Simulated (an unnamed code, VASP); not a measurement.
# Si: VASP beside the unnamed code

```
Si
1.0
     0.00000    2.74934    2.70221
     2.74934    0.00000    2.70221
     2.74934    2.74934    0.00000
Si
2
Direct
  0.00000 0.00000 0.00000
  0.25000 0.25000 0.25000
```

Change from the starting cell: epitaxial_xy strain +1.0%.

Alike in both runs: task single point; functional HSE06; k mesh 6 × 6 × 6; no spin polarisation.

|  | VASP | unnamed code |
| --- | --- | --- |
| version | VASP 6.6.1 | unnamed code |
| potentials or method | VASP PAW PBE potentials, release 64 (Si) | plane waves, PAW |
| plane-wave cutoff (eV) | 520 | 420 |
| occupations | gaussian, width 0.01 eV | fixed |
| valence electrons in the cell | 8 | 8 |

```csv
,VASP,unnamed code,unnamed code less VASP
gap on the k mesh at the Fermi level (eV),1.15,1.14,-0.012
pressure (GPa),-1.7,-1.4,+0.33
"traceless stress, the component that is largest in VASP (GPa)",1.20,1.19,-0.010
```

The unnamed code's warnings: stress exchange threshold loose, stress scf threshold loose.

Time and hardware:

- unnamed code: 20 s of wall time on 1 NVIDIA H100 GPU, with 2 threads of an AMD EPYC 7R13 (Zen 3).

Each run was timed once on a shared host, so it is rough. A time includes anything else that the run computed. The unnamed code was a development build. These times show the scale of the cost.
